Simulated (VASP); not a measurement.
# Al (Fm-3m) in VASP: further runs

Al is run at these levels: PBE; tasks: single point, relaxation of volume and atoms at fixed shape.

Program: VASP 6.6.1. These are calculated values, not measurements. Logs are shortened: lines on timing, memory, paths and dates and some standing lists are left out, and cuts for length are marked.

### Step 1. The cell of the first run

It takes space group Fm-3m (No. 225, cubic). The conventional cell has a = 4.041 Å, b = 4.041 Å, c = 4.041 Å, α = 90.00°, β = 90.00°, γ = 90.00°. Al (site symmetry m-3m) has 12 Al at 2.86 Å within 3.8 Å.

### Step 2. Single point, PBE

Input file INCAR:

```
PREC = Accurate
ENCUT = 500
EDIFF = 1E-6
ISMEAR = -1
SIGMA = 0.1
LREAL = F
LASPH = T
NELM = 120
ALGO = Normal
ISIF = 2
LWAVE = F
LCHARG = F
GGA = PE
NBANDS = 8
GGA_COMPAT = F
```

Input file KPOINTS:

```
regular mesh
0
Gamma
  18 18 18
```

Input file POSCAR:

```
Al
1.0
    0.0000000000      2.0204652336      2.0204652336
    2.0204652336      0.0000000000      2.0204652336
    2.0204652336      2.0204652336      0.0000000000
Al
1
Direct
    0.0000000000      0.0000000000      0.0000000000
```

Potentials or basis: VASP PAW PBE potentials, release 64 (Al).

Launch:

```sh
$ cat potpaw_PBE.64/Al/POTCAR > POTCAR
$ mpirun -np 1 vasp_std > vasp.out
```

OUTCAR:

```text
PREC = Accurate
   ENCUT = 500
   EDIFF = 1E-6
   ISMEAR = -1
   LREAL = F
   LASPH = T
   NELM = 120
   ISIF = 2
   GGA = PE

 ion  position               nearest neighbor table
   1  0.000  0.000  0.000-

  LATTYP: Found a face centered cubic cell.
 ALAT       =     4.0409304672

  Lattice vectors:

 A1 = (   0.0000000000,   2.0204652336,   2.0204652336)
 A2 = (   2.0204652336,   0.0000000000,   2.0204652336)
 A3 = (   2.0204652336,   2.0204652336,   0.0000000000)

Analysis of symmetry for initial positions (statically):
=====================================================================
 Subroutine PRICEL returns:
 Original cell was already a primitive cell.

 Routine SETGRP: Setting up the symmetry group for a
 face centered cubic supercell.

 Subroutine GETGRP returns: Found 48 space group operations
 (whereof 48 operations were pure point group operations)
 out of a pool of 48 trial point group operations.

The static configuration has the point symmetry O_h .

Analysis of symmetry for dynamics (positions and initial velocities):
=====================================================================
 Subroutine PRICEL returns:
 Original cell was already a primitive cell.

 Routine SETGRP: Setting up the symmetry group for a
 face centered cubic supercell.

 Subroutine GETGRP returns: Found 48 space group operations
 (whereof 48 operations were pure point group operations)
 out of a pool of 48 trial point group operations.

The dynamic configuration has the point symmetry O_h .

 Subroutine INISYM returns: Found 48 space group operations
 (whereof 48 operations are pure point group operations),
 and found     1 'primitive' translations

----------------------------------------------------------------------------------------

                                     Primitive cell

  volume of cell :      16.4962

  direct lattice vectors                    reciprocal lattice vectors
     0.000000000  2.020465234  2.020465234    -0.247467757  0.247467757  0.247467757
     2.020465234  0.000000000  2.020465234     0.247467757 -0.247467757  0.247467757
     2.020465234  2.020465234  0.000000000     0.247467757  0.247467757 -0.247467757

  length of vectors
     2.857369336  2.857369336  2.857369336     0.428626729  0.428626729  0.428626729

  position of ions in fractional coordinates (direct lattice)
     0.000000000  0.000000000  0.000000000

  ion indices of the primitive-cell ions
   primitive index   ion index
                 1           1

----------------------------------------------------------------------------------------

 KPOINTS: regular mesh

Automatic generation of k-mesh.
 Grid dimensions read from file:
 generate k-points for:   18   18   18

 Generating k-lattice:

  Cartesian coordinates                     Fractional coordinates (reciprocal lattice)
    -0.013748209  0.013748209  0.013748209     0.055555556  0.000000000  0.000000000
     0.013748209 -0.013748209  0.013748209     0.000000000  0.055555556  0.000000000
     0.013748209  0.013748209 -0.013748209     0.000000000  0.000000000  0.055555556

  Length of vectors
     0.023812596  0.023812596  0.023812596

  Shift w.r.t. Gamma in fractional coordinates (k-lattice)
     0.000000000  0.000000000  0.000000000

 Subroutine IBZKPT returns following result:
 ===========================================

 Found    195 irreducible k-points:

 Following reciprocal coordinates:
            Coordinates               Weight
  0.000000  0.000000  0.000000      1.000000
  0.055556  0.000000  0.000000      8.000000
  0.111111  0.000000  0.000000      8.000000
  0.166667  0.000000  0.000000      8.000000
  0.222222  0.000000  0.000000      8.000000
  0.277778  0.000000  0.000000      8.000000
[... 16 lines left out ...]
 -0.277778  0.055556  0.000000     24.000000
 -0.222222  0.055556  0.000000     24.000000
 [... further k-points ...]
   k-points           NKPTS =    195   k-points in BZ     NKDIM =    195   number of bands    NBANDS=      8
   number of dos      NEDOS =    301   number of ions     NIONS =      1
   total plane-waves  NPLWV =  13824
   dimension x,y,z NGX =    24 NGY =   24 NGZ =   24
   dimension x,y,z NGXF=    48 NGYF=   48 NGZF=   48
   ions per type =               1
   NGX,Y,Z   is equivalent  to a cutoff of  13.96, 13.96, 13.96 a.u.
   NGXF,Y,Z  is equivalent  to a cutoff of  27.93, 27.93, 27.93 a.u.
 SYSTEM =  unknown system
   PREC   = accura    normal or accurate (medium, high low for compatibility)
   ISTART =      0    job   : 0-new  1-cont  2-samecut
   ICHARG =      2    charge: 1-file 2-atom 10-const
   ISPIN  =      1    spin polarized calculation?
   LNONCOLLINEAR =      F non collinear calculations
   LSORBIT =      F    spin-orbit coupling
   LASPH  =      T    aspherical Exc in radial PAW
   ENCUT  =  500.0 eV  36.75 Ry    6.06 a.u.   5.21  5.21  5.21*2*pi/ulx,y,z
   NELM   =    120;   NELMIN=  2; NELMDL= -5     # of ELM steps
   EDIFF  = 0.1E-05   stopping-criterion for ELM
   LREAL  =      F    real-space projection
   EDIFFG = 0.1E-04   stopping-criterion for IOM
   NSW    =      0    number of steps for IOM
   IBRION =     -1    ionic relax: 0-MD 1-quasi-New 2-CG
   NFREE  =      0    steps in history (QN), initial steepest desc. (CG)
   ISIF   =      2    stress and relaxation
   ISYM   =      2    0-nonsym 1-usesym 2-fastsym
   POTIM  = 0.5000    time-step for ionic-motion
   TEBEG  =    0.0;   TEEND  =   0.0 temperature during run
   PSTRESS=    0.0 pullay stress
   NELECT =       3.0000    total number of electrons
   NUPDOWN=      -1.0000    fix difference up-down
   EMIN   =  10.00;   EMAX   =-10.00  energy-range for DOS
   EFERMI =   0.00;   METHOD = LEGACY
   ISMEAR =    -1;   SIGMA  =   0.10  broadening in eV -4-tet -1-fermi 0-gaus
   EFERMI_NEDOS =   21; number of points for ismear=-14 and -15
   IALGO  =     38    algorithm
   IMIX   =      4    mixing-type and parameters
     AMIX     =   0.40;   BMIX     =  1.00
     AMIX_MAG =   1.60;   BMIX_MAG =  1.00
  volume/ion in A,a.u.               =      16.50       111.32
  Fermi-wavevector in a.u.,A,eV,Ry     =   0.927514  1.752748 11.704854  0.860282
  Thomas-Fermi vector in A             =   2.053592
   LORBIT       =      0    0 simple, 1 ext, 2 COOP (PROOUT), +10 PAW based schemes
   GGA     = PE    functional components
   LHFCALC =     F    Hartree Fock is set to
   AEXX    =    0.0000 exact exchange contribution
   IVDW    =     0    specifies the selected vdW correction
   LEPSILON=     F    determine dielectric tensor
   LRPA    =     F    only Hartree local field effects (RPA)
 non-spin polarized calculation
  energy-cutoff  :      500.00
  volume of cell :       16.50
 maximum number of plane-waves:       444
 NGX is ok and might be reduce to    24

 number of electron       3.0000000 magnetization

 Free energy of the ion-electron system (eV)
  ---------------------------------------------------
  ext. energy  EPLUGINS =         0.00000000
  ---------------------------------------------------
  free energy    TOTEN  =        -3.75104342 eV

  energy without entropy =       -3.73655673  energy(sigma->0) =       -3.74380007

 E-fermi :   7.9913     XC(G=0): -10.1974

 val. band max:        7.9873035143   @ k =  -0.2778   0.2778   0.0556
 cond. band min:       7.9945159532   @ k =  -0.2778   0.5000   0.2222
 fundamental gap:      0.0072124390
 Fermi energy:         7.9913353724

 k-point     1 :       0.0000    0.0000    0.0000
  band No.  band energies     occupation
      1      -3.1334      2.00000
      2      20.6232      0.00000
      3      20.6232      0.00000
      4      20.6232      0.00000
      5      22.1167      0.00000
      6      22.1167      0.00000
      7      22.1167      0.00000
      8      24.4702      0.00000

 k-point     2 :       0.0556    0.0000    0.0000
  band No.  band energies     occupation
      1      -3.0495      2.00000
      2      19.1055      0.00000
      3      20.3113      0.00000
      4      20.3113      0.00000
      5      22.5593      0.00000
      6      22.5593      0.00000
      7      22.6915      0.00000
      8      25.3534      0.00000

 k-point     3 :       0.1111    0.0000    0.0000
  band No.  band energies     occupation
      1      -2.7980      2.00000
      2      16.8827      0.00000
      3      19.7997      0.00000
      4      19.7997      0.00000
      5      22.7545      0.00000
      6      23.4327      0.00000
      7      23.4327      0.00000
      8      25.9223      0.00000

 k-point     4 :       0.1667    0.0000    0.0000
  band No.  band energies     occupation
      1      -2.3799      2.00000
      2      14.6454      0.00000
      3      19.3541      0.00000
      4      19.3541      0.00000
      5      22.5921      0.00000
      6      24.0365      0.00000
      7      24.0365      0.00000
      8      25.2777      0.00000

 k-point     5 :       0.2222    0.0000    0.0000
  band No.  band energies     occupation
      1      -1.7965      2.00000
      2      12.4840      0.00000
      3      19.0268      0.00000
      4      19.0268      0.00000
      5      22.4216      0.00000
      6      23.2643      0.00000
      7      23.2643      0.00000
      8      26.2155      0.00000

 k-point     6 :       0.2778    0.0000    0.0000
  band No.  band energies     occupation
      1      -1.0501      2.00000
      2      10.4299      0.00000
      3      18.8315      0.00000
      4      18.8315      0.00000
      5      22.2719      0.00000
      6      22.2719      0.00000
      7      22.3227      0.00000
      8      26.2726      0.00000

 k-point     7 :       0.3333    0.0000    0.0000
  band No.  band energies     occupation
      1      -0.1429      2.00000
      2       8.4983      0.01249
      3      18.7734      0.00000
      4      18.7734      0.00000
      5      21.3672      0.00000
      6      21.3672      0.00000
      7      22.3355      0.00000
      8      25.3389      0.00000

 k-point     8 :       0.3889    0.0000    0.0000
  band No.  band energies     occupation
      1       0.9219      2.00000
      2       6.6987      2.00000
      3      18.8545      0.00000
      4      18.8545      0.00000
      5      20.5878      0.00000
      6      20.5878      0.00000
      7      22.4807      0.00000
      8      24.5047      0.00000

 k-point     9 :       0.4444    0.0000    0.0000
  band No.  band energies     occupation
      1       2.1402      2.00000
      2       5.0386      2.00000
      3      19.0760      0.00000
      4      19.0760      0.00000
      5      19.9444      0.00000
      6      19.9444      0.00000
      7      22.7673      0.00000
      8      23.7935      0.00000

 k-point    10 :       0.5000    0.0000    0.0000
  band No.  band energies     occupation
      1       3.4087      2.00000
      2       3.6226      2.00000
      3      19.4149      0.00000
      4      19.4149      0.00000
      5      19.4645      0.00000
      6      19.4645      0.00000
      7      23.1311      0.00000
      8      23.2865      0.00000
[... 78 lines left out ...]
 k-point    18 :       0.4444    0.0556    0.0000
  band No.  band energies     occupation
      1       1.7894      2.00000
      2       5.6456      2.00000
      3      17.8937      0.00000
      4      18.4876      0.00000
      5      19.3048      0.00000
      6      21.3619      0.00000
      7      23.6035      0.00000
      8      24.6121      0.00000

 k-point    19 :       0.5000    0.0556    0.0000
  band No.  band energies     occupation
      1       3.1010      2.00000
      2       4.0887      2.00000
      3      17.9267      0.00000
      4      18.2091      0.00000
      5      19.6343      0.00000
      6      20.8148      0.00000
      7      23.9202      0.00000
      8      24.0581      0.00000

 k-point    20 :      -0.4444    0.0556    0.0000
  band No.  band energies     occupation
      1       2.6501      2.00000
      2       4.5885      2.00000
      3      17.5093      0.00000
      4      18.6663      0.00000
      5      20.1073      0.00000
      6      20.4068      0.00000
      7      23.5196      0.00000
      8      24.4948      0.00000

 k-point    21 :      -0.3889    0.0556    0.0000
  band No.  band energies     occupation
      1       1.3835      2.00000
      2       6.1984      2.00000
      3      17.2367      0.00000
      4      19.2629      0.00000
      5      20.1412      0.00000
      6      20.7207      0.00000
      7      23.1895      0.00000
      8      25.1330      0.00000

 k-point    22 :      -0.3333    0.0556    0.0000
  band No.  band energies     occupation
      1       0.2676      2.00000
      2       7.9502      1.20277
      3      17.1093      0.00000
      4      19.9188      0.00000
      5      20.0955      0.00000
      6      21.4686      0.00000
      7      22.9995      0.00000
      8      25.8828      0.00000

 k-point    23 :      -0.2778    0.0556    0.0000
  band No.  band energies     occupation
      1      -0.6920      2.00000
      2       9.8354      0.00000
      3      17.1268      0.00000
      4      19.9982      0.00000
      5      20.8981      0.00000
      6      22.3331      0.00000
      7      22.9519      0.00000
      8      26.6734      0.00000

 k-point    24 :      -0.2222    0.0556    0.0000
  band No.  band energies     occupation
      1      -1.4919      2.00000
      2      11.8440      0.00000
      3      17.2888      0.00000
      4      20.1407      0.00000
      5      21.8865      0.00000
      6      22.9373      0.00000
      7      23.3847      0.00000
      8      25.5873      0.00000

 [... further k-points ...]

------------------------ aborting loop because EDIFF is reached ----------------------------------------

  FORCE on cell =-STRESS in cart. coord.  units (eV):
  Direction    XX          YY          ZZ          XY          YZ          ZX
  --------------------------------------------------------------------------------------
  -------------------------------------------------------------------------------------
  Total       -0.0030519     -0.0030519     -0.0030519      0.0000000      0.0000000     -0.0000000
  in kB       -0.2964129     -0.2964129     -0.2964129      0.0000000      0.0000000     -0.0000000
  external PRESSURE =      -0.2964129 kB  Pullay stress =       0.0000000 kB

 VOLUME and BASIS-vectors are now :
 -----------------------------------------------------------------------------
  energy-cutoff  :      500.00
  volume of cell :       16.50
      direct lattice vectors                 reciprocal lattice vectors
     0.000000000  2.020465234  2.020465234    -0.247467757  0.247467757  0.247467757
     2.020465234  0.000000000  2.020465234     0.247467757 -0.247467757  0.247467757
     2.020465234  2.020465234  0.000000000     0.247467757  0.247467757 -0.247467757

 POSITION                                       TOTAL-FORCE (eV/Angst)
 -----------------------------------------------------------------------------------
      0.00000      0.00000      0.00000         0.000000     -0.000000      0.000000
 -----------------------------------------------------------------------------------
    total drift:                               -0.000000      0.000000      0.000000

  FREE ENERGIE OF THE ION-ELECTRON SYSTEM (eV)
  ---------------------------------------------------
  free  energy   TOTEN  =        -3.7510434163 eV

  energy  without entropy=       -3.7365567264  energy(sigma->0) =       -3.74380007
```

Wall time 31 s (1 thread of Intel Xeon 8259CL, shared host); peak memory 0.14 GiB.

What came out:

```yaml
Free_energy: -3.7510 eV
Pressure: 0.0 GPa
Band_gap_on_the_k_mesh: zero (an odd number of electrons rules out a gap without spin polarisation)
```

### Step 3. Relaxation of volume and atoms at fixed shape, PBE

This run uses another cell than the first one, of 16.60 Å³/atom.

Input file INCAR:

```
PREC     = Accurate       # precision mode
ENCUT    = 500            # plane-wave cutoff, eV
EDIFF    = 1E-7           # SCF threshold, eV
ISMEAR   = -1             # smearing method
SIGMA    = 0.1            # smearing width, eV
LREAL    = False          # projectors in reciprocal space
LASPH    = True           # aspherical terms in the spheres
NELM     = 120            # most SCF steps
ALGO     = Normal         # electronic algorithm
ISIF     = 8              # what is computed and relaxed
LWAVE    = False          # write WAVECAR
LCHARG   = False          # write CHGCAR
GGA      = PE             # functional
IBRION   = 2              # ionic algorithm
NSW      = 80             # ionic steps
EDIFFG   = -0.03          # ionic threshold
GGA_COMPAT= False        
NELMIN   = 4
```

KPOINTS is that of step 2.

Input file POSCAR:

```
Al
1.0
    0.0000000000      2.0248050000      2.0248050000
    2.0248050000      0.0000000000      2.0248050000
    2.0248050000      2.0248050000      0.0000000000
Al
1
Direct
    0.0000000000      0.0000000000      0.0000000000
```

Potentials or basis: VASP PAW PBE potentials, release 64 (Al).

Launch:

```sh
$ cat potpaw_PBE.64/Al/POTCAR > POTCAR
$ mpirun -np 1 vasp_std > vasp.out
```

Run time: 28 s. Hardware: 1 thread of Intel Xeon 8259CL, shared host; peak memory 0.14 GiB.

The run converged. Its results:

- Free energy: -3.7510 eV
- Relaxed volume: 16.47 Å³/atom
- Relaxed cell: a = 2.856 Å, b = 2.856 Å, c = 2.856 Å, α = 60.00°, β = 60.00°, γ = 60.00°
- Space group after relaxing (to 0.1 Å): Fm-3m (No. 225)
- Energy gained by relaxing: 0.2 meV/atom
- Ionic steps: 2
- Pressure after relaxing: 0.1 GPa
- Band gap on the k mesh: zero (an odd number of electrons rules out a gap without spin polarisation)

The path:
```csv
step,energy change (eV),largest force (eV/Å),pressure (GPa),volume (Å³)
1,0.0000,0.0000,-0.52,16.60
2,-0.0002,0.0000,0.08,16.47
```

Final structure:
```xyz
1
Lattice="0.0000 2.0195 2.0195 2.0195 0.0000 2.0195 2.0195 2.0195 0.0000" Properties=species:S:1:pos:R:3 pbc="T T T"
Al    2.0195    0.0000    2.0195
```

Levels at points of the mesh, in eV from the Fermi level:
```
           k point  band 1  band 2  band 3  band 4
(0.00, 0.00, 0.00)  -11.13   12.64   12.64   12.64
(0.50, 0.00, 0.00)   -4.59   -4.37   11.44   11.44
(0.50, 0.50, 0.00)   -2.92   -1.59    5.27    5.61
```
